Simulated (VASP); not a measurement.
Runs of VASP 6.6.1 on CdTe. The structure is that of space group F-43m (No. 216), or close to it. The cells are those of the table. 

```tsv
cell	gap on the mesh (eV)	pressure (GPa)
a = 4.408 Å, angles 60.0°, 2 atoms	1.13	9.9
a = 4.471 Å, angles 60.0°, 2 atoms	1.00	6.9
a = 4.650 Å, angles 60.0°, 2 atoms	(b)	(a)
a = 4.592 Å, angles 60.0°, 2 atoms	(c)	2.4
```

Alike in all rows: task single point; level PBE; potentials or basis VASP PAW PBE potentials, release 64 (Cd, Te); no spin polarisation; k mesh 6 × 6 × 6; cutoff (eV) 500; smearing gaussian 0.01 eV.

Q: Estimate the missing entries.

A: (a) 0.8; (b) 0.64; (c) 0.75.

Caveats: spin-orbit coupling is left out, which moves the levels of the heavy elements; the cell stands under pressure (at least some runs); semilocal functionals underestimate gaps, and a narrow one can read as zero (at least some runs).

A k mesh can miss the band edges, and the runs leave out spin-orbit coupling on Cd, Te.

Time and hardware: 4 timed runs behind this (PBE single point; inputs of 2 atoms) took 8.4 to 16 s of wall time each, on one MPI rank of Intel Xeon 8481C. Launch command: `mpirun -np 1 vasp_std > vasp.out`. The hosts were shared with other jobs, which can slow a run.
